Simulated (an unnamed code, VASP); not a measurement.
## KC in VASP and in the unnamed code

File INCAR:

```
PREC     = Accurate       # precision mode
ENCUT    = 600            # plane-wave cutoff, eV
EDIFF    = 1E-6           # SCF threshold, eV
ISMEAR   = 0              # smearing method
SIGMA    = 0.02           # smearing width, eV
LREAL    = False          # projectors in reciprocal space
LASPH    = True           # aspherical terms in the spheres
NELM     = 100            # most SCF steps
ALGO     = Normal         # electronic algorithm
ISIF     = 3              # what is computed and relaxed
LWAVE    = False          # write WAVECAR
LCHARG   = False          # write CHGCAR
GGA      = PE             # functional
IBRION   = 2              # ionic algorithm
NSW      = 100            # ionic steps
EDIFFG   = -0.01          # ionic threshold
```

Contents of KPOINTS:

```
Automatic mesh
0
Gamma
  6 6 6
```

File POSCAR:

```
KC
1.0
    3.0196335110     -3.7868169782      0.0000000000
    3.0196335110      3.7868169782      0.0000000000
    0.0000000000      0.0000000000      3.7861096012
K C
2 2
Direct
    0.7084209321      0.2915790679      0.0000000000
    0.2915790679      0.7084209321      0.0000000000
    0.8951115167      0.8951115167      0.5000000000
    0.1048884833      0.1048884833      0.5000000000
```

Input for the unnamed code:

```yaml
crystal:
  lattice:
    - [3.019633511, -3.7868169782, 0.0]
    - [3.019633511, 3.7868169782, 0.0]
    - [0.0, 0.0, 3.7861096012]
  atoms:
    - { symbol: K, position: [0.7084209321, 0.2915790679, 0.0] }
    - { symbol: K, position: [0.2915790679, 0.7084209321, 0.0] }
    - { symbol: C, position: [0.8951115167, 0.8951115167, 0.5] }
    - { symbol: C, position: [0.1048884833, 0.1048884833, 0.5] }
basis:
  ecutwfc: 420
kpoints:
  mp_grid: { grid: [6, 6, 6] }
hamiltonian:
  xc: pbe
scf:
  occupations: { method: gaussian, width: 0.02 }
output:
  forces: true
  stress: true
  eigenvalues: true
relax:
  adjacent_minimum: "off"
  f_tol: 0.01
  max_steps: 80
  cell: { stress_tol: 0.05 }
```

Change from the starting cell: species swapped into the VIr type (Cmmm, No. 65).

Alike in both runs: task relaxation of cell and atoms; functional PBE; k mesh 6 × 6 × 6; occupations gaussian, width 0.02 eV; no spin polarisation.

```csv
,VASP,unnamed code
version,VASP 6.6.1,unnamed code
potentials or method,"VASP PAW PBE potentials, release 64 (K_sv, C)","scalar-relativistic, plane waves, PAW"
plane-wave cutoff (eV),600,420
valence electrons in the cell,26,26
```

|  | VASP | unnamed code | unnamed code less VASP |
| --- | --- | --- | --- |
| gap on the k mesh at the Fermi level, each at its own relaxed structure (eV) | 3.22 | 3.23 | +0.009 |
| relaxed volume (Å³/atom) | 22.07 | 21.99 | -0.081 |
| relaxed length of the cell vector where the two differ most in proportion (Å) | 4.872 | 4.866 | -0.0064 |

Cost of the runs:

- unnamed code: 14 s of wall time on 1 thread of an Intel Xeon at 2.3 GHz, started by `dft run input.yaml --threads 1 --pin off --max-ram 2560MiB --backend cpu --events-out ev --progress --plain --runs-dir out`.

Each run was timed once on a host shared with other jobs, which can slow it. The unnamed code's time covers its whole relaxation, of 5 steps. The unnamed code was a development build.
